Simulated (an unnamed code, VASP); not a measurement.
NbC: VASP beside the unnamed code

```
Nb C
1.0
     0.00000    2.21349    2.21349
     2.21349    0.00000    2.21349
     2.21349    2.21349    0.00000
Nb C
1 1
Direct
  0.00000 0.00000 0.00000
  0.50000 0.50000 0.50000
```

Alike in both runs: functional LDA; k mesh 16 × 16 × 16; occupations gaussian, width 0.1 eV; no spin polarisation.

The unnamed code relaxed the structure, and its values are those at the end. VASP's run is a single point on that final structure, the one shown.

```csv
,VASP,unnamed code
version,VASP 6.6.1,unnamed code
potentials or method,"VASP PAW LDA potentials, release 64 (Nb_sv, C), cutoff 600 eV","scalar-relativistic, plane waves, PAW"
valence electrons in the cell,17,17
```

The unnamed code gave:

* gap on the k mesh at the Fermi level (eV): none
* pressure (GPa): 0.0

Estimate VASP's values.

gap on the k mesh at the Fermi level (eV): none; pressure (GPa): -0.1.

LDA's correlation is that of Perdew and Zunger in VASP and of Perdew and Wang (1992) in the unnamed code. A gap of «none» marks a metal or a gap that the smearing closes.

Cost of the runs:

- unnamed code: 3.6 s of wall time on 2 threads of an Intel Xeon 6975P-C (Granite Rapids), started by `dft run input.yaml --threads 2 --pin off --max-ram 5120MiB --backend cpu --events-out ev --progress --plain --runs-dir out`.

Each time is that of a single run on a host shared with other jobs, which can slow it. The unnamed code's time covers its whole relaxation, of 4 steps. The unnamed code was a development build.
